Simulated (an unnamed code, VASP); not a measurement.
## CsBr: VASP beside the unnamed code

```
CELL_PARAMETERS angstrom
4.32562 0.00000 0.00000
0.00000 4.32562 0.00000
0.00000 0.00000 4.32562
ATOMIC_POSITIONS crystal
Cs 0.00000 0.00000 0.00000
Br 0.50000 0.50000 0.50000
```

Alike in both runs: task single point; functional PBE; k mesh 4 × 4 × 4; occupations gaussian, width 0.1 eV; no spin polarisation.

|  | VASP | unnamed code |
| --- | --- | --- |
| version | VASP 6.6.1 | unnamed code |
| potentials or method | VASP PAW PBE potentials, release 64 (Cs_sv, Br) | scalar-relativistic, plane waves, PAW |
| plane-wave cutoff (eV) | 500 | 420 |
| valence electrons in the cell | 16 | 16 |

The unnamed code gave:

```
gap on the k mesh at the Fermi level (eV) : 4.42
least direct gap on the mesh (eV)         : 4.43
pressure (GPa)                            : 0.6
```

Task: Estimate VASP's values.

Result: gap on the k mesh at the Fermi level (eV): 4.41; least direct gap on the mesh (eV): 4.42; pressure (GPa): 0.7.

With one functional, cell and mesh, what is left measures potentials, basis and numerics.

Spin-orbit coupling is off throughout.

Cost of the runs:

|  | VASP | unnamed code |
| --- | --- | --- |
| wall time | not given | 0.99 s |
| run on | 1 core | 1 thread |
| processor | Intel Xeon 8259CL | Arm Neoverse V1 |
| launch command | `mpirun -np 1 vasp_std > vasp.out` | `dft run input.yaml --threads 1 --pin off --max-ram 2560MiB --backend cpu --events-out ev --progress --plain --runs-dir out` |

Each run was timed once on a host shared with other jobs, which can slow it. A time includes anything else that the run computed. The unnamed code was a development build.
